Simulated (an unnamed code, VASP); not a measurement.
## One calculation of Hf3TiN4, two programs

```xyz
8
Lattice="4.4905 0.0000 0.0000 0.0000 4.4905 0.0000 0.0000 0.0000 4.4905" Properties=species:S:1:pos:R:3 pbc="T T T"
Hf    2.2452    0.0000    0.0000
Hf    0.0000    0.0000    2.2452
Hf    0.0000    2.2452    0.0000
Ti    2.2452    2.2452    2.2452
N     0.0000    2.2452    2.2452
N     2.2452    2.2452    0.0000
N     0.0000    0.0000    0.0000
N     2.2452    0.0000    2.2452
```

Alike in both runs: task relaxation of cell and atoms; functional PBE; k mesh 8 × 8 × 8; occupations gaussian, width 0.1 eV; no spin polarisation.

|  | VASP | unnamed code |
| --- | --- | --- |
| version | VASP 6.6.1 | unnamed code |
| potentials or method | VASP PAW PBE potentials, release 64 (Hf_pv, Ti_sv, N) | scalar-relativistic, plane waves, PAW |
| plane-wave cutoff (eV) | 600 | 420 |
| valence electrons in the cell | 62 | 110 |

|  | VASP | unnamed code | unnamed code less VASP |
| --- | --- | --- | --- |
| gap on the k mesh at the Fermi level, each at its own relaxed structure (eV) | none | none | - |
| relaxed volume (Å³/atom) | 11.24 | 11.32 | +0.082 |
| relaxed length of the cell vector where the two differ most in proportion (Å) | 4.480 | 4.490 | +0.0109 |

A gap of «none» marks a metal or a gap that the smearing closes. VASP's potentials hold 62 valence electrons a cell and the unnamed code's 110, so a difference there can come from the potentials and not from the codes.

Spin-orbit coupling is off throughout.

Run times:

|  | VASP | unnamed code |
| --- | --- | --- |
| wall time | not given | 9.9 s |
| run on | 1 core | 4 threads |
| processor | AMD EPYC 7R13 | Arm Neoverse V1 |
| launch command | `mpirun -np 1 vasp_std > vasp.out` | `dft run input.yaml --threads 4 --pin off --max-ram 8192MiB --backend cpu --events-out ev --progress --plain --runs-dir out` |

Each time is that of a single run on a host shared with other jobs, which can slow it. The unnamed code's time covers its whole relaxation, of 2 steps. The unnamed code was a development build. These times show the scale of the cost.
